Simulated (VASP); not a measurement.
# ZrNbB2 (Amm2) in VASP: single point with LDA

Aim: the single point of ZrNbB2 with LDA.

Program: VASP 6.6.1. These are calculated values, not measurements. Logs are shortened: lines on timing, memory, paths and dates and some standing lists are left out, and cuts for length are marked.

## Step 1: The cell of the first run

Symmetry: Amm2, No. 38, orthorhombic system. The conventional cell has a = 3.255 Å, b = 3.494 Å, c = 9.363 Å, α = 90.00°, β = 90.00°, γ = 90.00°. Within 3.4 Å of Zr (site symmetry mm2) lie 7 B at 2.57 to 2.75 Å and 6 Nb at 3.11 to 3.14 Å and 2 Zr at 3.26 Å. Nb (site symmetry mm2) has 7 B at 2.47 to 2.94 Å and 6 Zr at 3.11 to 3.14 Å and 2 Nb at 3.26 Å within 3.3 Å. B (site symmetry mm2) has 2 B at 1.91 Å and 2 Nb at 2.47 Å within 2.5 Å. B (site symmetry mm2) has 2 B at 1.91 Å within 2.5 Å.

## Step 2: Single point, LDA (functional LDA, strained)

The input, INCAR:

```
PREC = Accurate
ENCUT = 520
EDIFF = 1E-7
ISMEAR = 0
SIGMA = 0.1
LREAL = F
LASPH = T
NELM = 100
ALGO = Normal
ISIF = 2
LWAVE = F
LCHARG = T
LELF = T
LVHAR = T
NBANDS = 24
```

The input, KPOINTS:

```
regular mesh
0
Gamma
  14 14 14
```

The input, POSCAR:

```
ZrNbB2
1.0
    3.2553008525      0.0000000000      0.0000000000
    0.0000000000      1.7468720755      4.6815909811
    0.0000000000     -1.7468720755      4.6815909811
Zr Nb B
1 1 2
Direct
    0.0000000000      0.1483710000      0.1483710000
    0.5000000000      0.8617740000      0.8617740000
    0.5000000000      0.5479740000      0.5479740000
    0.0000000000      0.4418800000      0.4418800000
```

Potentials or basis: VASP PAW LDA potentials, release 64 (Zr_sv, Nb_sv, B).

Command:

```console
> cat potpaw_LDA.64/Zr_sv/POTCAR potpaw_LDA.64/Nb_sv/POTCAR potpaw_LDA.64/B/POTCAR > POTCAR
> mpirun -np 1 vasp_std > vasp.out
```

OUTCAR:

```text
PREC = Accurate
   ENCUT = 520
   EDIFF = 1E-7
   ISMEAR = 0
   LREAL = F
   LASPH = T
   NELM = 100
   ISIF = 2

 ion  position               nearest neighbor table
   1  0.000  0.148  0.148-   3 2.57   3 2.57   3 2.57   3 2.57   4 2.61   4 2.61   4 2.75   2 3.11
                             2 3.11   2 3.11   2 3.11   2 3.14   2 3.14
   2  0.500  0.862  0.862-   3 2.47   3 2.47   4 2.50   4 2.50   4 2.50   4 2.50   1 3.11   1 3.11
                             1 3.11   1 3.11   1 3.14   1 3.14
   3  0.500  0.548  0.548-   4 1.91   4 1.91   2 2.47   2 2.47   1 2.57   1 2.57   1 2.57   1 2.57

   4  0.000  0.442  0.442-   3 1.91   3 1.91   2 2.50   2 2.50   2 2.50   2 2.50   1 2.61   1 2.61
                             1 2.75

  LATTYP: Found a base centered orthorhombic cell.
 ALAT       =     3.4937441510
 B/A-ratio  =     2.6799850125
 C/A-ratio  =     0.9317513567

  Lattice vectors:

 A1 = (   0.0000000000,   1.7468720755,  -4.6815909811)
 A2 = (   0.0000000000,   1.7468720755,   4.6815909811)
 A3 = (   3.2553008525,   0.0000000000,   0.0000000000)

Analysis of symmetry for initial positions (statically):
=====================================================================
 Subroutine PRICEL returns:
 Original cell was already a primitive cell.

 Routine SETGRP: Setting up the symmetry group for a
 base centered orthorhombic supercell.

 Subroutine GETGRP returns: Found  4 space group operations
 (whereof  4 operations were pure point group operations)
 out of a pool of  8 trial point group operations.

The static configuration has the point symmetry C_2v.

Analysis of symmetry for dynamics (positions and initial velocities):
=====================================================================
 Subroutine PRICEL returns:
 Original cell was already a primitive cell.

 Routine SETGRP: Setting up the symmetry group for a
 base centered orthorhombic supercell.

 Subroutine GETGRP returns: Found  4 space group operations
 (whereof  4 operations were pure point group operations)
 out of a pool of  8 trial point group operations.

The dynamic configuration has the point symmetry C_2v.

 Subroutine INISYM returns: Found  4 space group operations
 (whereof  4 operations are pure point group operations),
 and found     1 'primitive' translations

----------------------------------------------------------------------------------------

                                     Primitive cell

  volume of cell :      53.2446

  direct lattice vectors                    reciprocal lattice vectors
     3.255300853  0.000000000  0.000000000     0.307191269  0.000000000  0.000000000
     0.000000000  1.746872076  4.681590981     0.000000000  0.286225882  0.106801299
     0.000000000 -1.746872076  4.681590981     0.000000000 -0.286225882  0.106801299

  length of vectors
     3.255300853  4.996884646  4.996884646     0.307191269  0.305502492  0.305502492

  position of ions in fractional coordinates (direct lattice)
     0.000000000  0.148371000  0.148371000
     0.500000000  0.861774000  0.861774000
     0.500000000  0.547974000  0.547974000
     0.000000000  0.441880000  0.441880000

  ion indices of the primitive-cell ions
   primitive index   ion index
                 1           1
                 2           2
                 3           3
                 4           4

----------------------------------------------------------------------------------------

 KPOINTS: regular mesh

Automatic generation of k-mesh.
 Grid dimensions read from file:
 generate k-points for:   14   14   14

 Generating k-lattice:

  Cartesian coordinates                     Fractional coordinates (reciprocal lattice)
     0.021942234  0.000000000  0.000000000     0.071428571  0.000000000  0.000000000
     0.000000000  0.020444706  0.007628664     0.000000000  0.071428571  0.000000000
     0.000000000 -0.020444706  0.007628664     0.000000000  0.000000000  0.071428571

  Length of vectors
     0.021942234  0.021821607  0.021821607

  Shift w.r.t. Gamma in fractional coordinates (k-lattice)
     0.000000000  0.000000000  0.000000000

 Subroutine IBZKPT returns following result:
 ===========================================

 Found    456 irreducible k-points:

 Following reciprocal coordinates:
            Coordinates               Weight
  0.000000  0.000000  0.000000      1.000000
  0.071429  0.000000  0.000000      2.000000
  0.142857  0.000000  0.000000      2.000000
  0.214286  0.000000  0.000000      2.000000
  0.285714  0.000000  0.000000      2.000000
  0.357143  0.000000  0.000000      2.000000
[... 16 lines left out ...]
  0.428571  0.142857 -0.000000      8.000000
  0.500000  0.142857 -0.000000      4.000000
 [... further k-points ...]
   k-points           NKPTS =    456   k-points in BZ     NKDIM =    456   number of bands    NBANDS=     24
   number of dos      NEDOS =    301   number of ions     NIONS =      4
   total plane-waves  NPLWV =  38400
   dimension x,y,z NGX =    24 NGY =   40 NGZ =   40
   dimension x,y,z NGXF=    48 NGYF=   80 NGZF=   80
   ions per type =               1   1   2
   NGX,Y,Z   is equivalent  to a cutoff of  12.26, 13.31, 13.31 a.u.
   NGXF,Y,Z  is equivalent  to a cutoff of  24.51, 26.62, 26.62 a.u.
 SYSTEM =  unknown system
   PREC   = accura    normal or accurate (medium, high low for compatibility)
   ISTART =      0    job   : 0-new  1-cont  2-samecut
   ICHARG =      2    charge: 1-file 2-atom 10-const
   ISPIN  =      1    spin polarized calculation?
   LNONCOLLINEAR =      F non collinear calculations
   LSORBIT =      F    spin-orbit coupling
   LASPH  =      T    aspherical Exc in radial PAW
   ENCUT  =  520.0 eV  38.22 Ry    6.18 a.u.   6.05  9.29  9.29*2*pi/ulx,y,z
   NELM   =    100;   NELMIN=  2; NELMDL= -5     # of ELM steps
   EDIFF  = 0.1E-06   stopping-criterion for ELM
   LREAL  =      F    real-space projection
   EDIFFG = 0.1E-05   stopping-criterion for IOM
   NSW    =      0    number of steps for IOM
   IBRION =     -1    ionic relax: 0-MD 1-quasi-New 2-CG
   NFREE  =      0    steps in history (QN), initial steepest desc. (CG)
   ISIF   =      2    stress and relaxation
   ISYM   =      2    0-nonsym 1-usesym 2-fastsym
   POTIM  = 0.5000    time-step for ionic-motion
   TEBEG  =    0.0;   TEEND  =   0.0 temperature during run
   PSTRESS=    0.0 pullay stress
   NELECT =      31.0000    total number of electrons
   NUPDOWN=      -1.0000    fix difference up-down
   EMIN   =  10.00;   EMAX   =-10.00  energy-range for DOS
   EFERMI =   0.00;   METHOD = LEGACY
   ISMEAR =     0;   SIGMA  =   0.10  broadening in eV -4-tet -1-fermi 0-gaus
   EFERMI_NEDOS =   21; number of points for ismear=-14 and -15
   IALGO  =     38    algorithm
   IMIX   =      4    mixing-type and parameters
     AMIX     =   0.40;   BMIX     =  1.00
     AMIX_MAG =   1.60;   BMIX_MAG =  1.00
  volume/ion in A,a.u.               =      13.31        89.83
  Fermi-wavevector in a.u.,A,eV,Ry     =   1.367005  2.583265 25.425250  1.868703
  Thomas-Fermi vector in A             =   2.493096
   LORBIT       =      0    0 simple, 1 ext, 2 COOP (PROOUT), +10 PAW based schemes
   GGA     = CA    functional components
   LHFCALC =     F    Hartree Fock is set to
   AEXX    =    0.0000 exact exchange contribution
   IVDW    =     0    specifies the selected vdW correction
   LEPSILON=     F    determine dielectric tensor
   LRPA    =     F    only Hartree local field effects (RPA)
 non-spin polarized calculation
 Gauss-broadening in eV      SIGMA  =   0.10
  energy-cutoff  :      520.00
  volume of cell :       53.24
 maximum number of plane-waves:      1462
   NGX = 13   NGY = 19   NGZ = 19

 number of electron      30.9999999 magnetization

 Free energy of the ion-electron system (eV)
  ---------------------------------------------------
  ext. energy  EPLUGINS =         0.00000000
  ---------------------------------------------------
  free energy    TOTEN  =       -38.17875214 eV

  energy without entropy =      -38.17111686  energy(sigma->0) =      -38.17493450

 E-fermi :   9.1588     XC(G=0): -12.2288

 val. band max:        9.1560989355   @ k =   0.1429  -0.2857   0.1429
 cond. band min:       9.1588855786   @ k =   0.0000   0.5000   0.0714
 fundamental gap:      0.0027866430
 Fermi energy:         9.1588421394

 k-point     1 :       0.0000    0.0000    0.0000
  band No.  band energies     occupation
      1     -45.1383      2.00000
      2     -38.6432      2.00000
      3     -21.4207      2.00000
      4     -21.3449      2.00000
      5     -21.1749      2.00000
      6     -16.8861      2.00000
[... 16 lines left out ...]
     23      14.4684      0.00000
     24      16.0752      0.00000

 k-point     2 :       0.0714    0.0000    0.0000
  band No.  band energies     occupation
      1     -45.1372      2.00000
      2     -38.6412      2.00000
      3     -21.4181      2.00000
      4     -21.3432      2.00000
      5     -21.1898      2.00000
      6     -16.8854      2.00000
[... 16 lines left out ...]
     23      14.7531      0.00000
     24      16.2970      0.00000

 k-point     3 :       0.1429    0.0000    0.0000
  band No.  band energies     occupation
      1     -45.1339      2.00000
      2     -38.6357      2.00000
      3     -21.4107      2.00000
      4     -21.3383      2.00000
      5     -21.2314      2.00000
      6     -16.8833      2.00000
[... 16 lines left out ...]
     23      15.6751      0.00000
     24      16.3294      0.00000

 k-point     4 :       0.2143    0.0000    0.0000
  band No.  band energies     occupation
      1     -45.1291      2.00000
      2     -38.6276      2.00000
      3     -21.4001      2.00000
      4     -21.3311      2.00000
      5     -21.2909      2.00000
      6     -16.8806      2.00000
[... 16 lines left out ...]
     23      15.8403      0.00000
     24      16.2400      0.00000

 k-point     5 :       0.2857    0.0000    0.0000
  band No.  band energies     occupation
      1     -45.1239      2.00000
      2     -38.6186      2.00000
      3     -21.3883      2.00000
      4     -21.3563      2.00000
      5     -21.3232      2.00000
      6     -16.9163      2.00000
[... 16 lines left out ...]
     23      15.4281      0.00000
     24      15.9953      0.00000

 k-point     6 :       0.3571    0.0000    0.0000
  band No.  band energies     occupation
      1     -45.1191      2.00000
      2     -38.6105      2.00000
      3     -21.4147      2.00000
      4     -21.3774      2.00000
      5     -21.3161      2.00000
      6     -17.0128      2.00000
[... 16 lines left out ...]
     23      15.2013      0.00000
     24      15.6858      0.00000
[... 379 lines left out ...]
 k-point    21 :       0.2857    0.1429   -0.0000
  band No.  band energies     occupation
      1     -45.1220      2.00000
      2     -38.6152      2.00000
      3     -21.3848      2.00000
      4     -21.3558      2.00000
      5     -21.3528      2.00000
      6     -16.9095      2.00000
[... 16 lines left out ...]
     23      15.1789      0.00000
     24      16.3959      0.00000

 k-point    22 :       0.3571    0.1429   -0.0000
  band No.  band energies     occupation
      1     -45.1172      2.00000
      2     -38.6071      2.00000
      3     -21.4121      2.00000
      4     -21.3742      2.00000
      5     -21.3480      2.00000
      6     -17.0035      2.00000
[... 16 lines left out ...]
     23      14.9700      0.00000
     24      16.0326      0.00000

 k-point    23 :       0.4286    0.1429   -0.0000
  band No.  band energies     occupation
      1     -45.1139      2.00000
      2     -38.6015      2.00000
      3     -21.4521      2.00000
      4     -21.3674      2.00000
      5     -21.3428      2.00000
      6     -17.0688      2.00000
[... 16 lines left out ...]
     23      14.9375      0.00000
     24      15.8018      0.00000

 k-point    24 :       0.5000    0.1429   -0.0000
  band No.  band energies     occupation
      1     -45.1128      2.00000
      2     -38.5994      2.00000
      3     -21.4663      2.00000
      4     -21.3649      2.00000
      5     -21.3409      2.00000
      6     -17.0920      2.00000
[... 16 lines left out ...]
     23      14.9323      0.00000
     24      15.8262      0.00000

 [... further k-points ...]
[... 5 lines left out ...]
  --------------------------------------------------------------------------------------
  -------------------------------------------------------------------------------------
  Total       -6.9090814     -6.9926756     -6.7006132      0.0000000      0.0000000      0.0000000
  in kB     -207.9003358   -210.4157612   -201.6273472      0.0000000      0.0000000      0.0000000
  external PRESSURE =    -206.6478147 kB  Pullay stress =       0.0000000 kB

 VOLUME and BASIS-vectors are now :
 -----------------------------------------------------------------------------
  energy-cutoff  :      520.00
  volume of cell :       53.24
      direct lattice vectors                 reciprocal lattice vectors
     3.255300853  0.000000000  0.000000000     0.307191269  0.000000000  0.000000000
     0.000000000  1.746872076  4.681590981     0.000000000  0.286225882  0.106801299
     0.000000000 -1.746872076  4.681590981     0.000000000 -0.286225882  0.106801299

 POSITION                                       TOTAL-FORCE (eV/Angst)
 -----------------------------------------------------------------------------------
      0.00000      0.00000      1.38922         0.000000      0.000000     -0.249179
      1.62765      0.00000      8.06895         0.000000      0.000000      0.407527
      1.62765      0.00000      5.13078         0.000000      0.000000     -0.308550
      0.00000      0.00000      4.13740         0.000000      0.000000      0.150203
 -----------------------------------------------------------------------------------
    total drift:                                0.000000      0.000000      0.000166

  FREE ENERGIE OF THE ION-ELECTRON SYSTEM (eV)
  ---------------------------------------------------
  free  energy   TOTEN  =       -38.1787521418 eV

  energy  without entropy=      -38.1711168640  energy(sigma->0) =      -38.17493450
```

Wall time 6.2 min (1 thread of Intel Xeon Platinum 8488C (Sapphire Rapids), shared host); peak memory 0.64 GiB.

Results:

```yaml
Free_energy: -38.1788 eV
Pressure: -20.7 GPa
Largest_force: 0.408 eV/Å
```

Forces on the atoms (eV/Å):
```
Zr   0.000  0.000 -0.249
Nb   0.000  0.000  0.408
B    0.000  0.000 -0.309
B    0.000  0.000  0.150
```

Stress tensor (GPa, compression positive):
```
-20.79   0.00   0.00
  0.00 -21.04   0.00
  0.00   0.00 -20.16
```

Caveat: the cell differs from its parent crystal (functional LDA, strained).
